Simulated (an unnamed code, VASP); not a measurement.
# Two plane-wave programs on SiGe2

```
CELL_PARAMETERS angstrom
2.96441 0.00000 0.00000
-1.48221 2.56726 0.00000
0.00000 0.00000 14.12467
ATOMIC_POSITIONS crystal
Si 0.33333 0.66667 0.25000
Si 0.66667 0.33333 0.75000
Ge 0.33333 0.66667 0.90805
Ge 0.33333 0.66667 0.59195
Ge 0.66667 0.33333 0.09195
Ge 0.66667 0.33333 0.40805
```

Alike in both runs: functional PBE; k mesh 12 × 12 × 4; occupations gaussian, width 0.1 eV; no spin polarisation.

The unnamed code relaxed the structure, and its values are those at the end. VASP's run is a single point on that final structure, the one shown.

|  | VASP | unnamed code |
| --- | --- | --- |
| version | VASP 6.6.1 | unnamed code |
| potentials or method | VASP PAW PBE potentials, release 64 (Si, Ge_d) | scalar-relativistic, plane waves, PAW |
| plane-wave cutoff (eV) | 520 | 420 |
| valence electrons in the cell | 64 | 64 |

|  | VASP | unnamed code | unnamed code less VASP |
| --- | --- | --- | --- |
| gap on the k mesh at the Fermi level (eV) | none | none | - |
| pressure (GPa) | 0.0 | 0.0 | -0.02 |

A gap of «none» marks a metal or a gap that the smearing closes.

How long it took:

- unnamed code: 137 s of wall time on 1 thread of an AMD EPYC 7571, started by `dft run input.yaml --threads 1 --pin off --max-ram 2560MiB --backend cpu --events-out ev --progress --plain --runs-dir out`.

Each time is that of a single run on a shared host, so it is rough. The unnamed code's time covers its whole relaxation, of 5 steps. The unnamed code was a development build.
